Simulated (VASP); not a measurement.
A run of VASP 6.6.1 is set up as follows.

File POSCAR:

```
KMgF3
1.0
    3.6396925474      0.0000000000      0.0000000000
    0.0000000000      3.6396925474      0.0000000000
    0.0000000000      0.0000000000      3.6396925474
K Mg F
1 1 3
Direct
    0.5000000000      0.5000000000      0.5000000000
    0.0000000000      0.0000000000      0.0000000000
    0.5000000000      0.0000000000      0.0000000000
    0.0000000000      0.5000000000      0.0000000000
    0.0000000000      0.0000000000      0.5000000000
```

Contents of INCAR.step1:

```
  PREC = Accurate
  ENCUT = 520
  EDIFF = 1E-5
  ISMEAR = 0
  SIGMA = 0.01
  LREAL = F
  LASPH = T
  NELM = 80
  ALGO = Normal
  ISIF = 2
  LWAVE = T
  NBANDS = 24
  GGA = PE
```

Contents of INCAR.step2:

```
  PREC = Accurate
  ENCUT = 520
  EDIFF = 1E-6
  ISMEAR = 0
  SIGMA = 0.01
  LREAL = F
  LASPH = T
  NELM = 80
  ALGO = Normal
  ISIF = 2
  LWAVE = F
  LCHARG = T
  GGA = PE
  LHFCALC = T
  HFSCREEN = 0.2079
  PRECFOCK = Fast
  LELF = T
  LVHAR = T
  NBANDS = 24
  ISTART = 1
```

File KPOINTS:

```
Automatic mesh
0
Gamma
  4 4 4
```

Potentials or basis: VASP PAW PBE potentials, release 64 (K_sv, Mg, F).

Command:

```sh
$ cat potpaw_PBE.64/K_sv/POTCAR potpaw_PBE.64/Mg/POTCAR potpaw_PBE.64/F/POTCAR > POTCAR
$ cp INCAR.step1 INCAR
$ mpirun -np 1 vasp_std > vasp.out
$ cp INCAR.step2 INCAR
$ mpirun -np 1 vasp_std > vasp.out
```

Predict the band gap on the k mesh.

12.11 eV (least direct gap 12.38 eV).

What does it give for the pressure?

40.7 GPa.

Caveat: the k points lie up to 0.43 Å⁻¹ apart; the PAW data sets were made with another functional, which shifts forces and pressure a little. A k mesh can miss the band edges.

Run time: the HSE06 single point behind this (5 atoms in its input) took 6 min of wall time on one MPI rank of AMD EPYC 9R45 (Zen 5). The host was shared, so the time is rough.
